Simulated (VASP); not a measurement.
# Cu (Im-3m) in VASP: further runs

Cu is run at these levels: PBE; tasks: electric field gradients.

Everything below comes from runs of VASP 6.6.1. Logs are shortened: lines on timing, memory, paths and dates and some standing lists are left out, and cuts for length are marked.

## Step 1: The cell of the first run

Symmetry: Im-3m, No. 229, cubic system. The conventional cell has a = 2.866 Å, b = 2.866 Å, c = 2.866 Å, α = 90.00°, β = 90.00°, γ = 90.00°. Cu (site symmetry m-3m) has 14 Cu at 2.48 to 2.87 Å within 3.3 Å.

## Step 2: Electric field gradients, PBE

The input, INCAR:

```
SYSTEM = Cu
PREC = Accurate ; ENCUT = 520
EDIFF = 1E-8 ; ISMEAR = 0
SIGMA = 0.01 ; LREAL = .False.
LASPH = .True. ; NELM = 80
ALGO = Normal ; ISIF = 2
LWAVE = .False. ; LCHARG = .False.
GGA = PE ; LEFG = .True.
NBANDS = 12
```

The input, KPOINTS:

```
regular mesh
0
Gamma
  16 16 16
  0 0 0
```

The input, POSCAR:

```
Cu
1.0
   -1.4329328528      1.4329328528      1.4329328528
    1.4329328528     -1.4329328528      1.4329328528
    1.4329328528      1.4329328528     -1.4329328528
Cu
1
Direct
    0.0000000000      0.0000000000      0.0000000000
```

Potentials or basis: VASP PAW PBE potentials, release 64 (Cu).

Run with:

```console
cat potpaw_PBE.64/Cu/POTCAR > POTCAR
mpirun -np 1 vasp_std > vasp.out
```

OUTCAR:

```text
SYSTEM = Cu
   PREC = Accurate
   ENCUT = 520
   EDIFF = 1E-8
   ISMEAR = 0
   LREAL = .False.
   LASPH = .True.
   NELM = 80
   ISIF = 2
   GGA = PE

 ion  position               nearest neighbor table
   1  0.000  0.000  0.000-

  LATTYP: Found a body centered cubic cell.
 ALAT       =     2.8658657056

  Lattice vectors:

 A1 = (  -1.4329328528,   1.4329328528,   1.4329328528)
 A2 = (   1.4329328528,  -1.4329328528,   1.4329328528)
 A3 = (   1.4329328528,   1.4329328528,  -1.4329328528)

Analysis of symmetry for initial positions (statically):
=====================================================================
 Subroutine PRICEL returns:
 Original cell was already a primitive cell.

 Routine SETGRP: Setting up the symmetry group for a
 body centered cubic supercell.

 Subroutine GETGRP returns: Found 48 space group operations
 (whereof 48 operations were pure point group operations)
 out of a pool of 48 trial point group operations.

The static configuration has the point symmetry O_h .

Analysis of symmetry for dynamics (positions and initial velocities):
=====================================================================
 Subroutine PRICEL returns:
 Original cell was already a primitive cell.

 Routine SETGRP: Setting up the symmetry group for a
 body centered cubic supercell.

 Subroutine GETGRP returns: Found 48 space group operations
 (whereof 48 operations were pure point group operations)
 out of a pool of 48 trial point group operations.

The dynamic configuration has the point symmetry O_h .

 Subroutine INISYM returns: Found 48 space group operations
 (whereof 48 operations are pure point group operations),
 and found     1 'primitive' translations

----------------------------------------------------------------------------------------

                                     Primitive cell

  volume of cell :      11.7689

  direct lattice vectors                    reciprocal lattice vectors
    -1.432932853  1.432932853  1.432932853     0.000000000  0.348934703  0.348934703
     1.432932853 -1.432932853  1.432932853     0.348934703  0.000000000  0.348934703
     1.432932853  1.432932853 -1.432932853     0.348934703  0.348934703  0.000000000

  length of vectors
     2.481912505  2.481912505  2.481912505     0.493468190  0.493468190  0.493468190

  position of ions in fractional coordinates (direct lattice)
     0.000000000  0.000000000  0.000000000

  ion indices of the primitive-cell ions
   primitive index   ion index
                 1           1

----------------------------------------------------------------------------------------

 KPOINTS: regular mesh

Automatic generation of k-mesh.
 Grid dimensions read from file:
 generate k-points for:   16   16   16

 Generating k-lattice:

  Cartesian coordinates                     Fractional coordinates (reciprocal lattice)
     0.000000000  0.021808419  0.021808419     0.062500000  0.000000000  0.000000000
     0.021808419  0.000000000  0.021808419     0.000000000  0.062500000  0.000000000
     0.021808419  0.021808419  0.000000000     0.000000000  0.000000000  0.062500000

  Length of vectors
     0.030841762  0.030841762  0.030841762

  Shift w.r.t. Gamma in fractional coordinates (k-lattice)
     0.000000000  0.000000000  0.000000000

 Subroutine IBZKPT returns following result:
 ===========================================

 Found    145 irreducible k-points:

 Following reciprocal coordinates:
            Coordinates               Weight
  0.000000  0.000000  0.000000      1.000000
  0.062500  0.000000  0.000000     12.000000
  0.125000  0.000000  0.000000     12.000000
  0.187500  0.000000  0.000000     12.000000
  0.250000  0.000000  0.000000     12.000000
  0.312500  0.000000  0.000000     12.000000
[... 16 lines left out ...]
  0.187500  0.187500  0.000000     24.000000
  0.250000  0.187500  0.000000     48.000000
 [... further k-points ...]
   k-points           NKPTS =    145   k-points in BZ     NKDIM =    145   number of bands    NBANDS=     12
   number of dos      NEDOS =    301   number of ions     NIONS =      1
   total plane-waves  NPLWV =   5832
   dimension x,y,z NGX =    18 NGY =   18 NGZ =   18
   dimension x,y,z NGXF=    36 NGYF=   36 NGZF=   36
   ions per type =               1
   NGX,Y,Z   is equivalent  to a cutoff of  12.06, 12.06, 12.06 a.u.
   NGXF,Y,Z  is equivalent  to a cutoff of  24.11, 24.11, 24.11 a.u.
 SYSTEM =  Cu
   PREC   = accura    normal or accurate (medium, high low for compatibility)
   ISTART =      0    job   : 0-new  1-cont  2-samecut
   ICHARG =      2    charge: 1-file 2-atom 10-const
   ISPIN  =      1    spin polarized calculation?
   LNONCOLLINEAR =      F non collinear calculations
   LSORBIT =      F    spin-orbit coupling
   LASPH  =      T    aspherical Exc in radial PAW
   ENCUT  =  520.0 eV  38.22 Ry    6.18 a.u.   4.61  4.61  4.61*2*pi/ulx,y,z
   NELM   =     80;   NELMIN=  2; NELMDL= -5     # of ELM steps
   EDIFF  = 0.1E-07   stopping-criterion for ELM
   LREAL  =      F    real-space projection
   EDIFFG = 0.1E-06   stopping-criterion for IOM
   NSW    =      0    number of steps for IOM
   IBRION =     -1    ionic relax: 0-MD 1-quasi-New 2-CG
   NFREE  =      0    steps in history (QN), initial steepest desc. (CG)
   ISIF   =      2    stress and relaxation
   ISYM   =      2    0-nonsym 1-usesym 2-fastsym
   POTIM  = 0.5000    time-step for ionic-motion
   TEBEG  =    0.0;   TEEND  =   0.0 temperature during run
   PSTRESS=    0.0 pullay stress
   NELECT =      11.0000    total number of electrons
   NUPDOWN=      -1.0000    fix difference up-down
   EMIN   =  10.00;   EMAX   =-10.00  energy-range for DOS
   EFERMI =   0.00;   METHOD = LEGACY
   ISMEAR =     0;   SIGMA  =   0.01  broadening in eV -4-tet -1-fermi 0-gaus
   EFERMI_NEDOS =   21; number of points for ismear=-14 and -15
   IALGO  =     38    algorithm
   IMIX   =      4    mixing-type and parameters
     AMIX     =   0.40;   BMIX     =  1.00
     AMIX_MAG =   1.60;   BMIX_MAG =  1.00
  volume/ion in A,a.u.               =      11.77        79.42
  Fermi-wavevector in a.u.,A,eV,Ry     =   1.600638  3.024768 34.858714  2.562043
  Thomas-Fermi vector in A             =   2.697743
   LORBIT       =      0    0 simple, 1 ext, 2 COOP (PROOUT), +10 PAW based schemes
   GGA     = PE    functional components
   LHFCALC =     F    Hartree Fock is set to
   AEXX    =    0.0000 exact exchange contribution
   IVDW    =     0    specifies the selected vdW correction
   LEPSILON=     F    determine dielectric tensor
   LRPA    =     F    only Hartree local field effects (RPA)
 non-spin polarized calculation
 Gauss-broadening in eV      SIGMA  =   0.01
  energy-cutoff  :      520.00
  volume of cell :       11.77
 maximum number of plane-waves:       328
   NGX =  9   NGY =  9   NGZ =  9

 number of electron      10.9999975 magnetization

 Free energy of the ion-electron system (eV)
  ---------------------------------------------------
  ext. energy  EPLUGINS =         0.00000000
  ---------------------------------------------------
  free energy    TOTEN  =        -3.68203328 eV

  energy without entropy =       -3.68191320  energy(sigma->0) =       -3.68197324

 E-fermi :   7.6261     XC(G=0): -12.7484

 val. band max:        7.6241065654   @ k =   0.2500   0.1250   0.1250
 cond. band min:       7.6310132460   @ k =   0.1875   0.1875   0.1250
 fundamental gap:      0.0069066806
 Fermi energy:         7.6261181740

 k-point     1 :       0.0000    0.0000    0.0000
  band No.  band energies     occupation
      1      -1.7432      2.00000
      2       4.5080      2.00000
      3       4.5080      2.00000
      4       4.5080      2.00000
      5       5.5245      2.00000
      6       5.5245      2.00000
      7      32.7257      0.00000
      8      32.7257      0.00000
      9      32.7257      0.00000
     10      36.1590      0.00000
     11      36.1590      0.00000
     12      36.1590      0.00000

 k-point     2 :       0.0625    0.0000    0.0000
  band No.  band energies     occupation
      1      -1.5922      2.00000
      2       4.4797      2.00000
      3       4.5068      2.00000
      4       4.5659      2.00000
      5       5.4968      2.00000
      6       5.5266      2.00000
      7      31.0689      0.00000
      8      32.2927      0.00000
      9      32.3467      0.00000
     10      34.4319      0.00000
     11      34.6870      0.00000
     12      34.9801      0.00000
[... 316 lines left out ...]
 k-point    24 :       0.2500    0.1875    0.0000
  band No.  band energies     occupation
      1       2.5791      2.00000
      2       3.9545      2.00000
      3       4.2169      2.00000
      4       5.3618      2.00000
      5       5.6808      2.00000
      6       6.8269      2.00000
      7      17.4520      0.00000
      8      19.5500      0.00000
      9      25.6774      0.00000
     10      32.3926      0.00000
     11      35.5074      0.00000
     12      39.4393      0.00000

 [... further k-points ...]
[... 5 lines left out ...]
  --------------------------------------------------------------------------------------
  -------------------------------------------------------------------------------------
  Total        0.2521937      0.2521937      0.2521937      0.0000000      0.0000000     -0.0000000
  in kB       34.3326549     34.3326549     34.3326549      0.0000000      0.0000000     -0.0000000
  external PRESSURE =      34.3326549 kB  Pullay stress =       0.0000000 kB

 VOLUME and BASIS-vectors are now :
 -----------------------------------------------------------------------------
  energy-cutoff  :      520.00
  volume of cell :       11.77
      direct lattice vectors                 reciprocal lattice vectors
    -1.432932853  1.432932853  1.432932853     0.000000000  0.348934703  0.348934703
     1.432932853 -1.432932853  1.432932853     0.348934703  0.000000000  0.348934703
     1.432932853  1.432932853 -1.432932853     0.348934703  0.348934703  0.000000000

 POSITION                                       TOTAL-FORCE (eV/Angst)
 -----------------------------------------------------------------------------------
      0.00000      0.00000      0.00000         0.000000      0.000000      0.000000
 -----------------------------------------------------------------------------------
    total drift:                                0.000000      0.000000      0.000000

  FREE ENERGIE OF THE ION-ELECTRON SYSTEM (eV)
  ---------------------------------------------------
  free  energy   TOTEN  =        -3.6820332774 eV

  energy  without entropy=       -3.6819131952  energy(sigma->0) =       -3.68197324

 Electric field gradients (V/A^2)
---------------------------------------------------------------------
 ion       V_xx      V_yy      V_zz      V_xy      V_xz      V_yz
---------------------------------------------------------------------
   1       0.000    -0.000    -0.000     0.003     0.003     0.003
---------------------------------------------------------------------

 Electric field gradients after diagonalization (V/A^2)
 (convention: |V_zz| > |V_xx| > |V_yy|)
----------------------------------------------------------------------
 ion       V_xx      V_yy      V_zz     asymmetry (V_yy - V_xx)/ V_zz
----------------------------------------------------------------------
   1      -0.003    -0.003     0.006       0.000
----------------------------------------------------------------------

           NMR quadrupolar parameters

 Cq : quadrupolar parameter    Cq=e*Q*V_zz/h
 eta: asymmetry parameters     (V_yy - V_xx)/ V_zz
 Q  : nuclear electric quadrupole moment in mb (millibarn)
----------------------------------------------------------------------
 ion       Cq(MHz)       eta       Q (mb)
----------------------------------------------------------------------
   1       0.000       0.000       1.000
----------------------------------------------------------------------
```

Wall time 26 s (1 thread of Intel Xeon Platinum 8259CL at 2.50GHz (Skylake/Cascade Lake), shared host); peak memory 0.13 GiB.

What came out:

| Item | Value |
| --- | --- |
| Free energy | -3.6820 eV |
| Pressure | 3.4 GPa |

Levels at points of the mesh, in eV from the Fermi level:
```tsv
k point	band 1	band 2	band 3	band 4	band 5	band 6	band 7	band 8	band 9	band 10
(0.00, 0.00, 0.00)	-9.37	-3.12	-3.12	-3.12	-2.10	-2.10	25.10	25.10	25.10	28.53
(0.50, 0.00, 0.00)	-5.05	-3.83	-2.14	-1.99	-1.37	-0.59	4.37	17.53	17.60	21.40
(0.50, 0.50, 0.50)	-4.65	-4.65	-1.54	-1.54	-1.54	8.22	8.22	8.22	13.62	13.62
```

Caveat: without QUAD_EFG the Cq values of the log hold for a quadrupole moment of 1 mb, not for the nuclei.

## Step 3: Electric field gradients, PBE

This run uses another cell than the first one, of 12.01 Å³/atom, 1.020 times its volume.

The input, INCAR:

```
SYSTEM = Cu
ALGO = Normal ; EDIFF = 1E-8
ENCUT = 520 ; GGA = PE
ISIF = 2 ; ISMEAR = -1
LASPH = .True. ; LCHARG = .False.
LEFG = .True. ; LREAL = .False.
LWAVE = .False. ; NBANDS = 12
NELM = 60 ; PREC = Accurate
SIGMA = 0.08
```

The input, KPOINTS:

```
k-points
0
Gamma
  16 16 16
  0 0 0
```

The input, POSCAR:

```
Cu
1.0
   -1.4426151253      1.4426151253      1.4426151253
    1.4426151253     -1.4426151253      1.4426151253
    1.4426151253      1.4426151253     -1.4426151253
Cu
1
Direct
    0.0000000000      0.0000000000      0.0000000000
```

Potentials or basis: VASP PAW PBE potentials, release 64 (Cu).

Run with:

```console
cat potpaw_PBE.64/Cu/POTCAR > POTCAR
mpirun -np 1 vasp_std > vasp.out
```

OUTCAR:

```text
SYSTEM = Cu
   EDIFF = 1E-8
   ENCUT = 520
   GGA = PE
   ISIF = 2
   ISMEAR = -1
   LASPH = .True.
   LREAL = .False.
   NELM = 60
   PREC = Accurate

 ion  position               nearest neighbor table
   1  0.000  0.000  0.000-

  LATTYP: Found a body centered cubic cell.
 ALAT       =     2.8852302506

  Lattice vectors:

 A1 = (  -1.4426151253,   1.4426151253,   1.4426151253)
 A2 = (   1.4426151253,  -1.4426151253,   1.4426151253)
 A3 = (   1.4426151253,   1.4426151253,  -1.4426151253)

Analysis of symmetry for initial positions (statically):
=====================================================================
 Subroutine PRICEL returns:
 Original cell was already a primitive cell.

 Routine SETGRP: Setting up the symmetry group for a
 body centered cubic supercell.

 Subroutine GETGRP returns: Found 48 space group operations
 (whereof 48 operations were pure point group operations)
[... 539 lines left out ...]

 VOLUME and BASIS-vectors are now :
 -----------------------------------------------------------------------------
  energy-cutoff  :      520.00
  volume of cell :       12.01
      direct lattice vectors                 reciprocal lattice vectors
    -1.442615125  1.442615125  1.442615125     0.000000000  0.346592789  0.346592789
     1.442615125 -1.442615125  1.442615125     0.346592789  0.000000000  0.346592789
     1.442615125  1.442615125 -1.442615125     0.346592789  0.346592789  0.000000000

 POSITION                                       TOTAL-FORCE (eV/Angst)
 -----------------------------------------------------------------------------------
      0.00000      0.00000      0.00000         0.000000     -0.000000      0.000000
 -----------------------------------------------------------------------------------
    total drift:                                0.000000     -0.000000      0.000000

  FREE ENERGIE OF THE ION-ELECTRON SYSTEM (eV)
  ---------------------------------------------------
  free  energy   TOTEN  =        -3.6919318407 eV

  energy  without entropy=       -3.6819748458  energy(sigma->0) =       -3.68695334

 Electric field gradients (V/A^2)
---------------------------------------------------------------------
 ion       V_xx      V_yy      V_zz      V_xy      V_xz      V_yz
---------------------------------------------------------------------
   1      -0.000    -0.000    -0.000     0.004     0.004     0.004
---------------------------------------------------------------------

 Electric field gradients after diagonalization (V/A^2)
 (convention: |V_zz| > |V_xx| > |V_yy|)
----------------------------------------------------------------------
 ion       V_xx      V_yy      V_zz     asymmetry (V_yy - V_xx)/ V_zz
----------------------------------------------------------------------
   1      -0.004    -0.004     0.009       0.000
----------------------------------------------------------------------

           NMR quadrupolar parameters

 Cq : quadrupolar parameter    Cq=e*Q*V_zz/h
 eta: asymmetry parameters     (V_yy - V_xx)/ V_zz
 Q  : nuclear electric quadrupole moment in mb (millibarn)
----------------------------------------------------------------------
 ion       Cq(MHz)       eta       Q (mb)
----------------------------------------------------------------------
   1       0.000       0.000       1.000
----------------------------------------------------------------------
```

Wall time 32 s (1 thread of Intel Xeon Platinum 8259CL at 2.50GHz (Skylake/Cascade Lake), shared host); peak memory 0.13 GiB.

What came out:

| Quantity | Value |
| --- | --- |
| Free energy | -3.6919 eV |
| Pressure | 0.5 GPa |

Levels at points of the mesh, in eV from the Fermi level:
| k point | band 4 | band 5 | band 6 | band 7 | band 8 | band 9 |
| --- | --- | --- | --- | --- | --- | --- |
| (0.00, 0.00, 0.00) | -3.07 | -2.08 | -2.08 | 24.89 | 24.89 | 24.89 |
| (0.50, 0.00, 0.00) | -1.98 | -1.37 | -0.56 | 4.24 | 17.33 | 17.35 |
| (0.50, 0.50, 0.50) | -1.54 | -1.54 | 8.11 | 8.11 | 8.11 | 13.46 |

Caveat: without QUAD_EFG the Cq values of the log hold for a quadrupole moment of 1 mb, not for the nuclei.

(Part 1 of 2 ends here.)
